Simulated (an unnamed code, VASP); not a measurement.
**Two plane-wave programs on O**

Contents of INCAR:

```
SYSTEM = O
PREC = Accurate ; ENCUT = 600
EDIFF = 1E-6 ; ISMEAR = 0
SIGMA = 0.15 ; LREAL = .FALSE.
LASPH = .TRUE. ; NELM = 120
ALGO = Normal ; ISIF = 2
LWAVE = .FALSE. ; LCHARG = .TRUE.
GGA = PS ; LELF = .TRUE.
LVHAR = .TRUE. ; NBANDS = 13
GGA_COMPAT = .FALSE.
```

KPOINTS

```
Automatic mesh
0
G
  22 22 22
  0 0 0
```

The input POSCAR:

```
O
1.0
    0.0000000000      1.8095498302      4.3266313333
    1.8157538629      0.0000000000      4.3266313333
    1.8157538629      1.8095498302      0.0000000000
O
2
Direct
    0.0675080576      0.0675080576      0.9324919424
    0.9324919424      0.9324919424      0.0675080576
```

Input for the unnamed code:

```yaml
crystal:
  lattice:
    - [0.0, 1.8095498302, 4.3266313333]
    - [1.8157538629, 0.0, 4.3266313333]
    - [1.8157538629, 1.8095498302, 0.0]
  atoms:
    - { symbol: O, position: [0.0675080576, 0.0675080576, 0.9324919424] }
    - { symbol: O, position: [0.9324919424, 0.9324919424, 0.0675080576] }
basis:
  ecutwfc: 520.0
kpoints:
  mp_grid: { grid: [22, 22, 22] }
hamiltonian:
  xc: pbesol
scf:
  occupations: { method: gaussian, width: 0.15 }
output:
  forces: true
  stress: true
  eigenvalues: true
```

Change from the starting cell: volume 14.216 Å^3 an atom, stretch along c over the lengths across it, relative to the relaxed cell 0.8864.

Alike in both runs: task single point; functional PBEsol; k mesh 22 × 22 × 22; occupations gaussian, width 0.15 eV; no spin polarisation.

|  | VASP | unnamed code |
| --- | --- | --- |
| version | VASP 6.6.1 | unnamed code |
| potentials or method | VASP PAW PBE potentials, release 64 (O) | scalar-relativistic, plane waves, PAW |
| plane-wave cutoff (eV) | 600 | 520 |
| valence electrons in the cell | 12 | 12 |

The unnamed code gave:

```
gap on the k mesh at the Fermi level (eV)                     : none
pressure (GPa)                                                : 2.4
traceless stress, the component that is largest in VASP (GPa) : 18.62
rms of the force components (eV/Å)                            : 1.842
```

What did VASP give for the same quantities?

gap on the k mesh at the Fermi level (eV): none; pressure (GPa): 6.5; traceless stress, the component that is largest in VASP (GPa): 27.47; rms of the force components (eV/Å): 3.021.

VASP's potentials were made for PBE, not for PBEsol. Atom by atom the forces differ by 1.179 eV/Å (rms over components). A gap of «none» marks a metal or a gap that the smearing closes.

Noted on VASP's run: the standard files for N, O and F lose accuracy on very short bonds; spin is off for a triplet molecule.

Time and hardware:

- unnamed code: 22 s of wall time on 1 thread of an Arm Neoverse V2, started by `dft run input.yaml --threads 1 --pin off --max-ram 2048MiB --backend cpu --events-out ev --progress --plain --runs-dir out`.

Each run was timed once on a shared host, so it is rough. A run may also have computed things that aren't shown. The unnamed code was a development build. These times show the scale of the cost.
